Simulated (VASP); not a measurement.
Wanted: the native input for a VASP 6.6.1 run.

```
Task                   : single point
Functional             : PBEsol
Potentials or basis    : VASP PAW PBE potentials, release 64 (Te, Mo_sv)
Cutoff                 : 500 eV
k mesh                 : 12 × 12 × 2
Occupations            : gaussian, width 0.02 eV
Spin                   : no spin polarisation
Dipole correction      : no
Further INCAR settings : ALGO = Normal; EDIFF = 1e-06; NBANDS = 35
```

The structure of Te2Mo lies in POSCAR:

```
Te2Mo
1.0
    3.2845330321      0.0000000000      0.0000000000
   -1.6422665160      3.0714429585      0.0000000000
    0.0000000000      0.0000000000     14.2157121724
Te Mo
4 2
Direct
    0.3333333333      0.6666666667      0.6211204791
    0.6666666667      0.3333333333      0.1211204791
    0.6666666667      0.3333333333      0.3788795209
    0.3333333333      0.6666666667      0.8788795209
    0.3333333333      0.6666666667      0.2500000000
    0.6666666667      0.3333333333      0.7500000000
```

This cell differs from its parent crystal: uniaxial strain along a: -6.0 %.

One way to write it, as run:

INCAR

```
SYSTEM = Te2Mo
PREC = Accurate
ENCUT = 500
EDIFF = 1E-6
ISMEAR = 0
SIGMA = 0.02
LREAL = .False.
LASPH = .True.
NELM = 120
ALGO = Normal
ISIF = 2
LWAVE = .False.
LCHARG = .False.
GGA = PS
NBANDS = 35
GGA_COMPAT = .False.
```

KPOINTS

```
regular mesh
0
Gamma
  12 12 2
  0 0 0
```

Potentials or basis: VASP PAW PBE potentials, release 64 (Te, Mo_sv).

The run is started by

```sh
$ cat potpaw_PBE.64/Te/POTCAR potpaw_PBE.64/Mo_sv/POTCAR > POTCAR
$ mpirun -np 1 vasp_std > vasp.out
```

Results of the run:

```yaml
Pressure: 3.6 GPa
Largest_force: 0.511 eV/Å
Band_gap_on_the_k_mesh: 0.09 eV (least direct gap 1.00 eV)
```

Caveat: the cell differs from its parent crystal (uniaxial strain along a: -6.0 %); the stress differs along the axes, from -1 to 11 GPa; the PAW data sets were made with another functional, which shifts forces and pressure a little; spin-orbit coupling is left out, which moves the levels of the heavy elements; this functional lacks dispersion, which binds layers or chains, so the pressure and a relaxed spacing across them are unreliable.

It took 5.4 min on 1 thread of Oxide Virtual Turin-like Processor, with other jobs on the host, peak memory 0.44 GiB.
